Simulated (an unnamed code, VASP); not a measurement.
One calculation of HfGa2As2, two programs

The input INCAR:

```
PREC = Accurate ; ENCUT = 600
EDIFF = 1E-6 ; ISMEAR = 0
SIGMA = 0.1 ; LREAL = False
LASPH = True ; NELM = 100
ALGO = Fast ; ISIF = 3
LWAVE = False ; LCHARG = False
GGA = PE ; IBRION = 2
NSW = 90 ; EDIFFG = -0.04
```

KPOINTS

```
regular mesh
0
Gamma
  6 6 2
```

Contents of POSCAR:

```
HfGa2As2
1.0
    4.2122186800      0.0000000000      0.0000000000
   -2.1061093400      3.6478883800      0.0000000000
    0.0000000000      0.0000000000      7.9112628700
Hf Ga As
1 2 2
Direct
    0.0000000000      0.0000000000      0.0357538600
    0.3333333300      0.6666666700      0.9235414800
    0.6666666700      0.3333333300      0.9235414800
    0.3333333300      0.6666666700      0.1993977700
    0.6666666700      0.3333333300      0.1993977700
```

Input for the unnamed code:

```yaml
crystal:
  lattice:
    - [4.21221868, 0.0, 0.0]
    - [-2.10610934, 3.64788838, 0.0]
    - [0.0, 0.0, 7.91126287]
  atoms:
    - { symbol: Hf, position: [0.0, 0.0, 0.03575386] }
    - { symbol: Ga, position: [0.33333333, 0.66666667, 0.92354148] }
    - { symbol: Ga, position: [0.66666667, 0.33333333, 0.92354148] }
    - { symbol: As, position: [0.33333333, 0.66666667, 0.19939777] }
    - { symbol: As, position: [0.66666667, 0.33333333, 0.19939777] }
basis:
  ecutwfc: 420
kpoints:
  mp_grid: { grid: [6, 6, 2] }
hamiltonian:
  xc: pbe
scf:
  occupations: { method: gaussian, width: 0.1 }
  lower_state_search: "off"
output:
  forces: true
  stress: true
  eigenvalues: true
relax:
  adjacent_minimum: "off"
  f_tol: 0.04
  max_steps: 70
  cell: { stress_tol: 0.4 }
```

Alike in both runs: task relaxation of cell and atoms; functional PBE; k mesh 6 × 6 × 2; occupations gaussian, width 0.1 eV; no spin polarisation.

|  | VASP | unnamed code |
| --- | --- | --- |
| version | VASP 6.6.1 | unnamed code |
| potentials or method | VASP PAW PBE potentials, release 64 (Hf_pv, Ga_d, As) | scalar-relativistic, plane waves, PAW |
| plane-wave cutoff (eV) | 600 | 420 |
| valence electrons in the cell | 46 | 82 |

The unnamed code gave:

- gap on the k mesh at the Fermi level, each at its own relaxed structure (eV): none
- relaxed volume (Å³/atom): 20.33
- relaxed length of the cell vector where the two differ most in proportion (Å): 5.410

Problem. What did VASP give for the same quantities?

Solution. gap on the k mesh at the Fermi level, each at its own relaxed structure (eV): none; relaxed volume (Å³/atom): 31.82; relaxed length of the cell vector where the two differ most in proportion (Å): 8.468.

A gap of «none» marks a metal or a gap that the smearing closes. One of these differences is far larger than is usual between the two programs; its cause wasn't traced. VASP's potentials hold 46 valence electrons a cell and the unnamed code's 82, so a difference there can come from the potentials and not from the codes.

The k mesh is coarse, so the values compare programs but aren't converged. Neither program's run includes spin-orbit coupling. Noted on VASP's run: the volume moved by over 15 %.

Time and hardware:

- unnamed code: 93 s of wall time on 1 thread of an Intel Xeon 6975P-C (Granite Rapids), started by `dft run input.yaml --threads 1 --pin off --max-ram 2560MiB --backend cpu --events-out ev --progress --plain --runs-dir out`.

Each time is that of a single run on a shared host, so it is rough. The unnamed code's time covers its whole relaxation, of 19 steps. The unnamed code was a development build.
